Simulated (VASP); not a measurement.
MnS: vibrations by perturbation theory with LDA

MnS:

```
Mn S
1.0
     0.00000    2.45061    2.45061
     2.45061    0.00000    2.45061
     2.45061    2.45061    0.00000
Mn S
1 1
Direct
  0.00000 0.00000 0.00000
  0.75000 0.75000 0.75000
```

This cell differs from its parent crystal: phonons at volume x 1.02.

```json
{"Program": "VASP 6.6.1", "Task": "vibrations by perturbation theory", "Functional": "LDA", "Potentials or basis": "VASP PAW LDA potentials, release 64 (Mn_pv, S)", "Cutoff": "520 eV", "k mesh": "14 × 14 × 14", "Occupations": "gaussian, width 0.2 eV", "Spin": "no spin polarisation", "Dipole correction": "no", "Further INCAR settings": "ALGO = Normal; EDIFF = 1e-08; NBANDS = 16; IBRION = 8; NSW = 1"}
```

```yaml
Highest_phonon_frequency_at_Γ_LO-TO_splitting_left_out: 451 cm⁻¹
```

Phonon frequencies in cm⁻¹ (negative: imaginary):
```tsv
q point	frequencies
(0.000, 0.000, 0.000)	0 0 0 451 451 451
```

Run time: 6.7 min on 1 thread of Intel(R) Xeon(R) Platinum 8488C (Sapphire Rapids) (shared host), peak memory 0.5 GiB.

Caveat: the cell differs from its parent crystal (phonons at volume x 1.02); the cell wasn't relaxed at this level first, which shifts response properties; the run has no spin polarisation. Spin polarisation is off, so any magnetic state and its effect on volume and gap are missing.
